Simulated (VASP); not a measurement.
Set up this calculation in VASP 6.6.1, as the native input.

```yaml
Task: single point
Functional: PBE
Potentials_or_basis: VASP PAW PBE potentials, release 64 (Pt)
Cutoff: 520 eV
k_mesh: 4 × 4 × 4
Occupations: gaussian, width 0.1 eV
Spin: no spin polarisation
Dipole_correction: no
Further_INCAR_settings: LREAL = Auto; ALGO = Fast; EDIFF = 1e-07; NBANDS = 154
```

The structure of Pt lies in POSCAR:

```
Pt
1.0
    0.0000000000      5.9553460791      5.9553460791
    5.9553460791      0.0000000000      5.9553460791
    5.9553460791      5.9553460791      0.0000000000
Pt
27
Direct
    0.0000000000      0.0000000000      0.0000000000
    0.0000000000      0.0000000000      0.3333333333
    0.0000000000      0.0000000000      0.6666666667
    0.0000000000      0.3333333333      0.0000000000
    0.0000000000      0.3333333333      0.3333333333
    0.0000000000      0.3333333333      0.6666666667
    0.0000000000      0.6666666667      0.0000000000
    0.0000000000      0.6666666667      0.3333333333
    0.0000000000      0.6666666667      0.6666666667
    0.3333333333      0.0000000000      0.0000000000
    0.3333333333      0.0000000000      0.3333333333
    0.3333333333      0.0000000000      0.6666666667
    0.3333333333      0.3333333333      0.0000000000
    0.3333333333      0.3333333333      0.3333333333
    0.3333333333      0.3333333333      0.6666666667
    0.3333333333      0.6666666667      0.0000000000
    0.3333333333      0.6666666667      0.3333333333
    0.3333333333      0.6666666667      0.6666666667
    0.6666666667      0.0000000000      0.0000000000
    0.6666666667      0.0000000000      0.3333333333
    0.6666666667      0.0000000000      0.6666666667
    0.6666666667      0.3333333333      0.0000000000
    0.6666666667      0.3333333333      0.3333333333
    0.6666666667      0.3333333333      0.6666666667
    0.6666666667      0.6666666667      0.0000000000
    0.6666666667      0.6666666667      0.3333333333
    0.6666666667      0.6666666667      0.6666666667
```

These files were run (other wordings do the same):

INCAR

```
SYSTEM = Pt
PREC     = Accurate       ! precision mode
ENCUT    = 520            ! plane-wave cutoff, eV
EDIFF    = 1E-7           ! SCF threshold, eV
ISMEAR   = 0              ! smearing method
SIGMA    = 0.1            ! smearing width, eV
LREAL    = Auto         
LASPH    = .True.         ! aspherical terms in the spheres
NELM     = 60             ! most SCF steps
ALGO     = Fast           ! electronic algorithm
ISIF     = 2              ! what is computed and relaxed
LWAVE    = .False.        ! write WAVECAR
LCHARG   = .False.        ! write CHGCAR
GGA      = PE             ! functional
NBANDS   = 154            ! bands
LUSENCCL = .False.
```

KPOINTS

```
regular mesh
0
Gamma
  4 4 4
  0 0 0
```

Potentials or basis: VASP PAW PBE potentials, release 64 (Pt).

Command:

```console
$ cat potpaw_PBE.64/Pt/POTCAR > POTCAR
$ mpirun -np 1 vasp_std > vasp.out
```

Results of the run:

```
Pressure               : -0.4 GPa
Band gap on the k mesh : zero (bands 135 and 136 overlap by 0.75 eV)
```

Caveat: spin-orbit coupling is left out, which moves the levels of the heavy elements.

Run time: 6.2 min on 1 × NVIDIA H100 80GB with 1 thread of Intel(R) Xeon(R) Platinum 8481C CPU @ 2.70GHz (Sapphire Rapids) (shared host), peak memory 1.6 GiB.
